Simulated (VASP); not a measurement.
Write the native input for VASP 6.6.1 that does the following.

* Task: single point
* Functional: PBE
* Dispersion: D3(BJ)
* Potentials or basis: VASP PAW PBE potentials, release 64 (Zn, O)
* Cutoff: 520 eV
* k mesh: 9 × 9 × 1
* Occupations: gaussian, width 0.02 eV
* Spin: no spin polarisation
* Dipole correction: yes
* Further INCAR settings: ALGO = Normal; EDIFF = 1e-06; NBANDS = 16; NELMDL = -8

The structure of ZnO lies in POSCAR:

```
ZnO
1.0
    3.2750000000      0.0000000000      0.0000000000
   -1.6375000000      2.8362331974      0.0000000000
    0.0000000000      0.0000000000     28.0000000000
Zn O
1 1
Direct
    0.3333333333      0.6666666667      0.5025535714
    0.6666666667      0.3333333333      0.4974464286
```

These files were run (other wordings do the same):

INCAR

```
PREC = Accurate
ENCUT = 520
EDIFF = 1E-6
ISMEAR = 0
SIGMA = 0.02
LREAL = False
LASPH = True
NELM = 120
ALGO = Normal
ISIF = 2
LWAVE = False
LCHARG = False
LDIPOL = True
IDIPOL = 3
DIPOL = 0.5 0.5 0.500
GGA = PE
IVDW = 12
NBANDS = 16
GGA_COMPAT = False
NELMDL = -8
```

KPOINTS

```
Automatic mesh
0
Gamma
  9 9 1
```

Potentials or basis: VASP PAW PBE potentials, release 64 (Zn, O).

The run is started by

```bash
$ cat potpaw_PBE.64/Zn/POTCAR potpaw_PBE.64/O/POTCAR > POTCAR
$ mpirun -np 1 vasp_std > vasp.out
```

It gave:

The largest force is 0.397 eV/Å, the band gap on the k mesh is 1.63 eV and the dispersion energy per atom is -0.081 eV.

It took 79 s on 1 thread of Intel(R) Xeon(R) Processor (Emerald Rapids), with other jobs on the host, peak memory 0.36 GiB.
